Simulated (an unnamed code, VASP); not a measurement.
## Sr: VASP beside the unnamed code

Contents of POSCAR:

```
Sr
1.0
   -2.4250000000      2.7431600000      2.4250000000
    2.4250000000     -2.7431600000      2.4250000000
    2.4250000000      2.7431600000     -2.4250000000
Sr
1
Direct
    0.0000000000      0.0000000000      0.0000000000
```

File INCAR.step1:

```
SYSTEM = Sr
  PREC = Accurate
  ENCUT = 520
  ISMEAR = 0
  SIGMA = 0.15
  LREAL = .FALSE.
  LASPH = .TRUE.
  NELM = 60
  NBANDS = 11
  GGA = PE
  ALGO = Normal
  EDIFF = 1E-4
  LWAVE = .TRUE.
  LCHARG = .FALSE.
```

INCAR.step2

```
SYSTEM = Sr
  PREC = Accurate
  ENCUT = 520
  EDIFF = 1E-6
  ISMEAR = 0
  SIGMA = 0.15
  LREAL = .FALSE.
  LASPH = .TRUE.
  NELM = 60
  ALGO = Normal
  ISIF = 2
  LWAVE = .FALSE.
  LCHARG = .FALSE.
  METAGGA = R2SCAN
  LMIXTAU = .TRUE.
  NBANDS = 11
  ISTART = 1
```

The input KPOINTS:

```
regular mesh
0
G
  14 14 14
  0 0 0
```

Input for the unnamed code:

```yaml
crystal:
  lattice:
    - [-2.425, 2.74316, 2.425]
    - [2.425, -2.74316, 2.425]
    - [2.425, 2.74316, -2.425]
  atoms:
    - { symbol: Sr, position: [0.0, 0.0, 0.0] }
basis:
  ecutwfc: 500
kpoints:
  mp_grid: { grid: [14, 14, 14] }
hamiltonian:
  xc: r2scan
scf:
  occupations: { method: gaussian, width: 0.15 }
output:
  forces: true
  stress: true
  eigenvalues: true
```

Change from the starting cell: strain +0.1312 x Voigt [0, 1, 0, 0, 0, 0], atoms carried along.

Alike in both runs: task single point; functional r2SCAN; k mesh 14 × 14 × 14; occupations gaussian, width 0.15 eV; no spin polarisation.

```csv
,VASP,unnamed code
version,VASP 6.6.1,unnamed code
potentials or method,"VASP PAW PBE potentials, release 64 (Sr_sv)","scalar-relativistic, plane waves, PAW"
plane-wave cutoff (eV),520,500
valence electrons in the cell,10,10
```

```csv
,VASP,unnamed code,unnamed code less VASP
gap on the k mesh at the Fermi level (eV),none,none,-
pressure (GPa),-1.3,-1.3,-0.01
"traceless stress, the component that is largest in VASP (GPa)",0.11,0.11,0.000
```

VASP's potentials were made for PBE, not for r2SCAN. A gap of «none» marks a metal or a gap that the smearing closes.

Run times:

- unnamed code: 24 s of wall time on 1 thread of an Arm Neoverse V1, started by `dft run input.yaml --threads 1 --pin off --max-ram 2560MiB --backend cpu --events-out ev --progress --plain --runs-dir out`.

Each run was timed once on a host shared with other jobs, which can slow it. A time includes anything else that the run computed. The unnamed code was a development build.
